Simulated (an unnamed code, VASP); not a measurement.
## TlCl in VASP and in the unnamed code

File INCAR:

```
ALGO     = Normal         # electronic algorithm
EDIFF    = 1E-6           # SCF threshold, eV
ENCUT    = 500            # plane-wave cutoff, eV
GGA      = PS             # functional
GGA_COMPAT= False        
ISIF     = 2              # what is computed and relaxed
ISMEAR   = -1             # smearing method
LASPH    = True           # aspherical terms in the spheres
LCHARG   = False          # write CHGCAR
LREAL    = False          # projectors in reciprocal space
LWAVE    = False          # write WAVECAR
NBANDS   = 17             # bands
NELM     = 120            # most SCF steps
PREC     = Accurate       # precision mode
SIGMA    = 0.05           # smearing width, eV
```

The input KPOINTS:

```
k-points
0
Gamma
  7 7 7
```

The input POSCAR:

```
TlCl
1.0
    3.8593914685      0.0000000000      0.0000000000
    0.0000000000      3.8593914685      0.0000000000
    0.0000000000      0.0000000000      3.8593914685
Tl Cl
1 1
Direct
    0.0000000000      0.0000000000      0.0000000000
    0.5000000000      0.5000000000      0.5000000000
```

File input.yaml:

```yaml
crystal:
  lattice:
    - [3.8593914685, 0.0, 0.0]
    - [0.0, 3.8593914685, 0.0]
    - [0.0, 0.0, 3.8593914685]
  atoms:
    - { symbol: Tl, position: [0.0, 0.0, 0.0] }
    - { symbol: Cl, position: [0.5, 0.5, 0.5] }
kpoints:
  mp_grid: { grid: [7, 7, 7] }
scf:
  occupations: { method: fermi_dirac, width: 0.05 }
hamiltonian:
  xc: pbesol
  pseudopotentials: { kind: all_electron, lapw: { basis_error: 0.0005 } }
output:
  forces: true
  stress: true
  eigenvalues: true
```

Change from the starting cell: volume scaled by 1.02.

Alike in both runs: task single point; functional PBEsol; k mesh 7 × 7 × 7; occupations fermi-dirac, width 0.05 eV; no spin polarisation.

|  | VASP | unnamed code |
| --- | --- | --- |
| version | VASP 6.6.1 | unnamed code |
| potentials or method | VASP PAW PBE potentials, release 64 (Tl_d, Cl), cutoff 500 eV | all-electron LAPW, scalar-relativistic |

|  | VASP | unnamed code | unnamed code less VASP |
| --- | --- | --- | --- |
| gap on the k mesh at the Fermi level (eV) | 2.45 | 2.44 | -0.004 |
| least direct gap on the mesh (eV) | 2.45 | 2.44 | -0.004 |
| pressure (GPa) | -1.8 | -1.8 | +0.06 |

VASP's potentials were made for PBE, not for PBEsol. The unnamed code ran all-electron here, and VASP with PAW potentials.

Spin-orbit coupling is off throughout.

How long it took:

- unnamed code: 6.3 s of wall time on 1 thread of an Arm Neoverse V2, started by `dft run input.yaml --threads 1 --pin off --max-ram 3072MiB --backend cpu --events-out ev --progress --plain --runs-dir out`.

Each run was timed once on a shared host, so it is rough. A run may also have computed things that aren't shown. The unnamed code was a development build. These times show the scale of the cost.
